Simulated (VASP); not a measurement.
# SiO2 (P1) in VASP: single point with r2SCAN

Aim: the single point of SiO2 with r2SCAN.

Everything below comes from runs of VASP 6.6.1. Logs are shortened: lines on timing, memory, paths and dates and some standing lists are left out, and cuts for length are marked.

## 1. The cell of the first run

The typed cell holds 24 atoms: a = 4.185 Å, b = 8.370 Å, c = 5.338 Å, α = 90.00°, β = 90.00°, γ = 90.00°.

## 2. Single point, r2SCAN

POSCAR reads:

```
SiO2
1.0
    4.1851894793      0.0000000000      0.0000000000
    0.0000000000      8.3703789585      0.0000000000
    0.0000000000      0.0000000000      5.3376791313
Si O
8 16
Direct
   -0.0067487984     -0.0014913303     -0.0229626017
    0.5047804909      0.2500785222      0.2479667600
   -0.0017048213      0.0065801083      0.4784289084
    0.5033069615      0.2535125364      0.7496160600
    0.0165631688      0.4955263102      0.0056003741
    0.4902404085      0.7482219182      0.2570401791
   -0.0288684660      0.4947595587      0.5187908325
    0.5103317330      0.7408109036      0.7559860570
    0.3086326214      0.1497444747     -0.0043146093
    0.1789020554      0.3914219435      0.2702260598
    0.6966494622      0.3542054684      0.0021752900
    0.8287510081      0.1036828803      0.2401957796
    0.3126893075      0.1575576215      0.5070111810
    0.1911108216      0.4013474201      0.7568667769
    0.6750860419      0.3582123360      0.5053580280
    0.8121701578      0.1062319883      0.7329393363
    0.3206261047      0.6584030457      0.0209999510
    0.2033420480      0.9156516136      0.2281315474
    0.6804994168      0.8497266414      0.0054195839
    0.8306775636      0.5946491819      0.2716129922
    0.3258000640      0.6448300641      0.4933638638
    0.1689175612      0.8894015476      0.7361113142
    0.6664577587      0.8522593822      0.4947751513
    0.8209277064      0.5937420545      0.7558625951
```

INCAR.step1 reads:

```
ALGO = Normal
EDIFF = 1E-4
ENCUT = 520
GGA = PE
ISMEAR = -1
LASPH = True
LCHARG = False
LREAL = Auto
LWAVE = True
NBANDS = 82
NELM = 80
PREC = Accurate
SIGMA = 0.112
```

INCAR.step2 reads:

```
ALGO = Normal
EDIFF = 1E-7
ENCUT = 520
ISIF = 2
ISMEAR = -1
ISTART = 1
LASPH = True
LCHARG = True
LELF = True
LMIXTAU = True
LREAL = Auto
LVHAR = True
LWAVE = False
METAGGA = R2SCAN
NBANDS = 82
NELM = 80
PREC = Accurate
SIGMA = 0.112
```

KPOINTS reads:

```
k-points
0
Gamma
  4 2 2
```

Potentials or basis: VASP PAW PBE potentials, release 64 (Si, O).

Started as:

```
> cat potpaw_PBE.64/Si/POTCAR potpaw_PBE.64/O/POTCAR > POTCAR
> cp INCAR.step1 INCAR
> mpirun -np 1 vasp_std > vasp.out
> cp INCAR.step2 INCAR
> mpirun -np 1 vasp_std > vasp.out
```

OUTCAR:

```text
EDIFF = 1E-7
   ENCUT = 520
   ISIF = 2
   ISMEAR = -1
   ISTART = 1
   LASPH = True
   LREAL = Auto
   METAGGA = R2SCAN
   NELM = 80
   PREC = Accurate

 ion  position               nearest neighbor table
   1  0.993  0.999  0.977-  22 1.74  18 1.75  16 1.76  12 1.80  19 1.81   9 1.83   3 2.66   3 2.68

   2  0.505  0.250  0.248-  11 1.77  13 1.78   9 1.79  15 1.79  10 1.81  12 1.83   4 2.66   4 2.68

   3  0.998  0.007  0.478-  12 1.67  18 1.76  16 1.77  13 1.83  22 1.83  23 1.90   1 2.66   1 2.68

   4  0.503  0.254  0.750-  13 1.72  15 1.73   9 1.77  11 1.78  16 1.79  14 1.80   2 2.66   2 2.68
                             7 3.07
   5  0.017  0.496  0.006-  14 1.71  24 1.77  11 1.79  10 1.79  20 1.82  17 1.87   7 2.61   7 2.75

   6  0.490  0.748  0.257-  17 1.63  21 1.68  23 1.71  19 1.78  18 1.85  20 1.92   8 2.67   8 2.68

   7  0.971  0.495  0.519-  24 1.64  20 1.67  15 1.69  14 1.75  10 1.81  21 1.95   5 2.61   5 2.75
                             4 3.07   8 3.09
   8  0.510  0.741  0.756-  17 1.76  19 1.76  24 1.79  21 1.79  23 1.80  22 1.90   6 2.67   6 2.68
                             7 3.09
   9  0.309  0.150  0.996-   4 1.77   2 1.79   1 1.83
  10  0.179  0.391  0.270-   5 1.79   7 1.81   2 1.81
  11  0.697  0.354  0.002-   2 1.77   4 1.78   5 1.79
  12  0.829  0.104  0.240-   3 1.67   1 1.80   2 1.83
  13  0.313  0.158  0.507-   4 1.72   2 1.78   3 1.83
  14  0.191  0.401  0.757-   5 1.71   7 1.75   4 1.80
[... 8 lines left out ...]
  23  0.666  0.852  0.495-   6 1.71   8 1.80   3 1.90
  24  0.821  0.594  0.756-   7 1.64   5 1.77   8 1.79

  LATTYP: Found a simple orthorhombic cell.
 ALAT       =     4.1851894793
 B/A-ratio  =     1.2753733511
 C/A-ratio  =     2.0000000000

  Lattice vectors:

 A1 = (  -4.1851894793,   0.0000000000,   0.0000000000)
 A2 = (   0.0000000000,   0.0000000000,   5.3376791313)
 A3 = (   0.0000000000,   8.3703789585,   0.0000000000)

Analysis of symmetry for initial positions (statically):
=====================================================================
 Subroutine PRICEL returns:
 Original cell was already a primitive cell.

 Routine SETGRP: Setting up the symmetry group for a
 simple orthorhombic supercell.

 Subroutine GETGRP returns: Found  1 space group operations
 (whereof  1 operations were pure point group operations)
 out of a pool of  8 trial point group operations.

The static configuration has the point symmetry C_1 .

Analysis of symmetry for dynamics (positions and initial velocities):
=====================================================================
 Subroutine PRICEL returns:
 Original cell was already a primitive cell.

 Routine SETGRP: Setting up the symmetry group for a
 simple orthorhombic supercell.

 Subroutine GETGRP returns: Found  1 space group operations
 (whereof  1 operations were pure point group operations)
 out of a pool of  8 trial point group operations.

The dynamic configuration has the point symmetry C_1 .

 Subroutine INISYM returns: Found  1 space group operations
 (whereof  1 operations are pure point group operations),
 and found     1 'primitive' translations

----------------------------------------------------------------------------------------

                                     Primitive cell

  volume of cell :     186.9876

  direct lattice vectors                    reciprocal lattice vectors
     4.185189479  0.000000000  0.000000000     0.238937808  0.000000000  0.000000000
     0.000000000  8.370378958  0.000000000     0.000000000  0.119468904  0.000000000
     0.000000000  0.000000000  5.337679131     0.000000000  0.000000000  0.187347342

  length of vectors
     4.185189479  8.370378958  5.337679131     0.238937808  0.119468904  0.187347342

  position of ions in fractional coordinates (direct lattice)
     0.993251202  0.998508670  0.977037398
     0.504780491  0.250078522  0.247966760
     0.998295179  0.006580108  0.478428908
     0.503306962  0.253512536  0.749616060
     0.016563169  0.495526310  0.005600374
     0.490240409  0.748221918  0.257040179
[... 16 lines left out ...]
     0.666457759  0.852259382  0.494775151
     0.820927706  0.593742054  0.755862595

  ion indices of the primitive-cell ions
   primitive index   ion index
                 1           1
                 2           2
                 3           3
                 4           4
                 5           5
                 6           6
[... 16 lines left out ...]
                23          23
                24          24

----------------------------------------------------------------------------------------

 KPOINTS: k-points

Automatic generation of k-mesh.
 Grid dimensions read from file:
 generate k-points for:    4    2    2

 Generating k-lattice:

  Cartesian coordinates                     Fractional coordinates (reciprocal lattice)
     0.059734452  0.000000000  0.000000000     0.250000000  0.000000000  0.000000000
     0.000000000  0.059734452  0.000000000     0.000000000  0.500000000  0.000000000
     0.000000000  0.000000000  0.093673671     0.000000000  0.000000000  0.500000000

  Length of vectors
     0.059734452  0.059734452  0.093673671

  Shift w.r.t. Gamma in fractional coordinates (k-lattice)
     0.000000000  0.000000000  0.000000000

 Subroutine IBZKPT returns following result:
 ===========================================

 Found     12 irreducible k-points:

 Following reciprocal coordinates:
            Coordinates               Weight
  0.000000  0.000000  0.000000      1.000000
  0.250000  0.000000  0.000000      2.000000
  0.500000  0.000000  0.000000      1.000000
  0.000000  0.500000  0.000000      1.000000
  0.250000  0.500000  0.000000      2.000000
  0.500000  0.500000  0.000000      1.000000
  0.000000  0.000000  0.500000      1.000000
  0.250000  0.000000  0.500000      2.000000
  0.500000  0.000000  0.500000      1.000000
  0.000000  0.500000  0.500000      1.000000
  0.250000  0.500000  0.500000      2.000000
  0.500000  0.500000  0.500000      1.000000
   k-points           NKPTS =     12   k-points in BZ     NKDIM =     12   number of bands    NBANDS=     82
   number of dos      NEDOS =    301   number of ions     NIONS =     24
   total plane-waves  NPLWV =  81920
   dimension x,y,z NGX =    32 NGY =   64 NGZ =   40
   dimension x,y,z NGXF=    64 NGYF=  128 NGZF=   80
   ions per type =               8  16
   NGX,Y,Z   is equivalent  to a cutoff of  12.71, 12.71, 12.46 a.u.
   NGXF,Y,Z  is equivalent  to a cutoff of  25.42, 25.42, 24.92 a.u.
 SYSTEM =  unknown system
   PREC   = accura    normal or accurate (medium, high low for compatibility)
   ISTART =      1    job   : 0-new  1-cont  2-samecut
   ICHARG =      0    charge: 1-file 2-atom 10-const
   ISPIN  =      1    spin polarized calculation?
   LNONCOLLINEAR =      F non collinear calculations
   LSORBIT =      F    spin-orbit coupling
   LASPH  =      T    aspherical Exc in radial PAW
   ENCUT  =  520.0 eV  38.22 Ry    6.18 a.u.   7.78 15.56  9.92*2*pi/ulx,y,z
   NELM   =     80;   NELMIN=  2; NELMDL=  0     # of ELM steps
   EDIFF  = 0.1E-06   stopping-criterion for ELM
   LREAL  =      T    real-space projection
   EDIFFG = 0.1E-05   stopping-criterion for IOM
   NSW    =      0    number of steps for IOM
   IBRION =     -1    ionic relax: 0-MD 1-quasi-New 2-CG
   NFREE  =      0    steps in history (QN), initial steepest desc. (CG)
   ISIF   =      2    stress and relaxation
   ISYM   =      2    0-nonsym 1-usesym 2-fastsym
   POTIM  = 0.5000    time-step for ionic-motion
   TEBEG  =    0.0;   TEEND  =   0.0 temperature during run
   PSTRESS=    0.0 pullay stress
   NELECT =     128.0000    total number of electrons
   NUPDOWN=      -1.0000    fix difference up-down
   EMIN   =  10.00;   EMAX   =-10.00  energy-range for DOS
   EFERMI =   0.00;   METHOD = LEGACY
   ISMEAR =    -1;   SIGMA  =   0.11  broadening in eV -4-tet -1-fermi 0-gaus
   EFERMI_NEDOS =   21; number of points for ismear=-14 and -15
   IALGO  =     38    algorithm
   IMIX   =      4    mixing-type and parameters
     AMIX     =   0.40;   BMIX     =  1.00
     AMIX_MAG =   1.60;   BMIX_MAG =  1.00
  volume/ion in A,a.u.               =       7.79        52.58
  Fermi-wavevector in a.u.,A,eV,Ry     =   1.442804  2.726504 28.323011  2.081683
  Thomas-Fermi vector in A             =   2.561283
   LORBIT       =      0    0 simple, 1 ext, 2 COOP (PROOUT), +10 PAW based schemes
   METAGGA = R2SCAN    functional components
   LHFCALC =     F    Hartree Fock is set to
   AEXX    =    0.0000 exact exchange contribution
   IVDW    =     0    specifies the selected vdW correction
   LEPSILON=     F    determine dielectric tensor
   LRPA    =     F    only Hartree local field effects (RPA)
 non-spin polarized calculation
  energy-cutoff  :      520.00
  volume of cell :      186.99
 maximum number of plane-waves:      5056
 NGX is ok and might be reduce to    32
   NGX = 15   NGY = 31   NGZ = 19

 number of electron     128.0000028 magnetization

 Free energy of the ion-electron system (eV)
  ---------------------------------------------------
  ext. energy  EPLUGINS =         0.00000000
  ---------------------------------------------------
  free energy    TOTEN  =      -232.96099207 eV

  energy without entropy =     -232.96099207  energy(sigma->0) =     -232.96099207

 E-fermi :  10.3162     XC(G=0): -12.8608

 val. band max:        7.8433510161   @ k =   0.0000   0.0000   0.0000
 cond. band min:      14.1573626214   @ k =   0.0000   0.0000   0.0000
 fundamental gap:      6.3140116053
 Fermi energy:        10.3162292393

 k-point     1 :       0.0000    0.0000    0.0000
  band No.  band energies     occupation
      1     -15.9251      2.00000
      2     -14.7094      2.00000
      3     -14.5948      2.00000
      4     -13.3363      2.00000
      5     -13.2161      2.00000
      6     -12.9661      2.00000
[... 68 lines left out ...]
     75      17.8618      0.00000
     76      18.2505      0.00000
[... 867 lines left out ...]
     75      19.8063      0.00000
     76      19.9230      0.00000
 [bands above 76 left out]

------------------------ aborting loop because EDIFF is reached ----------------------------------------

  FORCE on cell =-STRESS in cart. coord.  units (eV):
  Direction    XX          YY          ZZ          XY          YZ          ZX
  --------------------------------------------------------------------------------------
  -------------------------------------------------------------------------------------
  Total        8.7032276      3.8772841      4.2414705      0.3478874     -0.0020892      0.5569645
  in kB       74.5724164     33.2219792     36.3424605      2.9808259     -0.0179006      4.7722741
  external PRESSURE =      48.0456187 kB  Pullay stress =       0.0000000 kB

 VOLUME and BASIS-vectors are now :
 -----------------------------------------------------------------------------
  energy-cutoff  :      520.00
  volume of cell :      186.99
      direct lattice vectors                 reciprocal lattice vectors
     4.185189479  0.000000000  0.000000000     0.238937808  0.000000000  0.000000000
     0.000000000  8.370378958  0.000000000     0.000000000  0.119468904  0.000000000
     0.000000000  0.000000000  5.337679131     0.000000000  0.000000000  0.187347342

 POSITION                                       TOTAL-FORCE (eV/Angst)
 -----------------------------------------------------------------------------------
      4.15694      8.35790      5.21511         0.635034     -0.336608      0.872416
      2.11260      2.09325      1.32357        -0.947887     -0.035444      0.375618
      4.17805      0.05508      2.55370         1.051526     -1.554454      1.499435
      2.10644      2.12200      4.00121        -0.603878     -0.701329      0.543046
      0.06932      4.14774      0.02989        -0.340137      0.371118      3.106546
      2.05175      6.26290      1.37200         1.480807      1.791204      0.821958
[... 16 lines left out ...]
      2.78925      7.13373      2.64095         1.785421      0.485789      0.663442
      3.43574      4.96985      4.03455        -1.186091      1.962275      1.857739
 -----------------------------------------------------------------------------------
    total drift:                               -0.002146      0.014083      0.008970

  FREE ENERGIE OF THE ION-ELECTRON SYSTEM (eV)
  ---------------------------------------------------
  free  energy   TOTEN  =      -232.9609920673 eV

  energy  without entropy=     -232.9609920672  energy(sigma->0) =     -232.96099207
```

It took 17 min on 1 thread of Intel Xeon 8259CL, shared host; peak memory 0.34 GiB.

What came out:

- Free energy: -232.9610 eV
- Pressure: 4.8 GPa
- Largest force: 4.760 eV/Å
- Band gap on the k mesh: 6.31 eV

Forces on the atoms (eV/Å):
```
Si   0.635 -0.337  0.872
Si  -0.948 -0.035  0.376
Si   1.052 -1.554  1.499
Si  -0.604 -0.701  0.543
Si  -0.340  0.371  3.107
Si   1.481  1.791  0.822
Si   3.339 -0.464 -3.115
Si  -0.789  1.872 -1.163
O    1.226  1.171 -0.651
O    0.827  0.308 -1.996
O   -0.981 -0.817 -0.013
O   -2.410  1.247 -0.492
O   -0.019 -1.122 -1.017
O    0.278  0.158  0.369
O    0.196 -1.325  0.048
O    0.143 -0.671  0.833
O   -1.772 -3.181 -3.065
O   -0.863 -1.516  1.780
O    1.272  0.137 -1.212
O   -1.439  1.429 -2.610
O   -1.004 -0.413  2.484
O    0.123  1.206  0.078
O    1.785  0.486  0.663
O   -1.186  1.962  1.858
```

Caveat: the k points lie up to 0.59 Å⁻¹ apart; the PAW data sets were made with another functional, which shifts forces and pressure a little. r2SCAN opens gaps a little over a GGA but as a rule still falls short of measured ones.
